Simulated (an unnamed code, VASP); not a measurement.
# One calculation of TiO2, two programs

```xyz
6
Lattice="-1.9016 1.9016 4.8260 1.9016 -1.9016 4.8260 1.9016 1.9016 -4.8260" Properties=species:S:1:pos:R:3 pbc="T T T"
Ti    0.0000    0.0000    0.0000
Ti    0.0000    1.9016    2.4130
O     0.0000    0.0000    1.9925
O     0.0000    1.9016    4.4055
O     0.0000    1.9016    0.4205
O     0.0000    0.0000    7.6595
```

Alike in both runs: functional r2SCAN; k mesh 10 × 10 × 10; occupations fermi-dirac, width 0.02 eV; no spin polarisation.

The unnamed code relaxed the structure, and its values are those at the end. VASP's run is a single point on that final structure, the one shown.

|  | VASP | unnamed code |
| --- | --- | --- |
| version | VASP 6.6.1 | unnamed code |
| potentials or method | VASP PAW PBE potentials, release 64 (Ti_sv, O) | PAW plane waves |
| plane-wave cutoff (eV) | 520 | 500 |
| valence electrons in the cell | 48 | 48 |

```tsv
	VASP	unnamed code	unnamed code less VASP
gap on the k mesh at the Fermi level (eV)	2.54	2.52	-0.018
pressure (GPa)	-2.9	-3.9	-1.05
rms of the force components (eV/Å)	0.014	0.000	-0.0138
```

VASP's potentials were made for PBE, not for r2SCAN. The functional is the same, so the differences come from potentials, cutoffs and numerics. The unnamed code's warnings: stress scf threshold loose.

Time and hardware:

- unnamed code: 50 s of wall time on 2 threads of an Intel Xeon 6975P-C (Granite Rapids), started by `dft run input.yaml --threads 2 --pin off --max-ram 5120MiB --backend cpu --events-out ev --progress --plain --runs-dir out`.

Each run was timed once on a shared host, so it is rough. The unnamed code's time covers its whole relaxation, of 4 steps. The unnamed code was a development build. These times show the scale of the cost.
